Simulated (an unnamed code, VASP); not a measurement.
## One calculation of Sn, two programs

```xyz
2
Lattice="-2.9428 2.9428 1.5920 2.9428 -2.9428 1.5920 2.9428 2.9428 -1.5920" Properties=species:S:1:pos:R:3 pbc="T T T"
Sn    0.0000    0.0000    0.0000
Sn    0.0000    2.9428    0.7960
```

Alike in both runs: functional r2SCAN; k mesh 16 × 16 × 16; occupations gaussian, width 0.1 eV; no spin polarisation.

The unnamed code relaxed the structure, and its values are those at the end. VASP's run is a single point on that final structure, the one shown.

|  | VASP | unnamed code |
| --- | --- | --- |
| version | VASP 6.6.1 | unnamed code |
| potentials or method | VASP PAW PBE potentials, release 64 (Sn_d) | scalar-relativistic, plane waves, PAW |
| plane-wave cutoff (eV) | 520 | 500 |
| valence electrons in the cell | 28 | 28 |

|  | VASP | unnamed code | unnamed code less VASP |
| --- | --- | --- | --- |
| gap on the k mesh at the Fermi level (eV) | none | none | - |
| pressure (GPa) | 0.0 | 0.0 | +0.03 |

VASP's potentials were made for PBE, not for r2SCAN. A gap of «none» marks a metal or a gap that the smearing closes.

How long it took:

- unnamed code: 91 s of wall time on 2 threads of an Arm Neoverse V2, started by `dft run input.yaml --threads 2 --pin off --max-ram 5120MiB --backend cpu --events-out ev --progress --plain --runs-dir out`.

Each time is that of a single run on a host shared with other jobs, which can slow it. The unnamed code's time covers its whole relaxation, of 5 steps. The unnamed code was a development build.
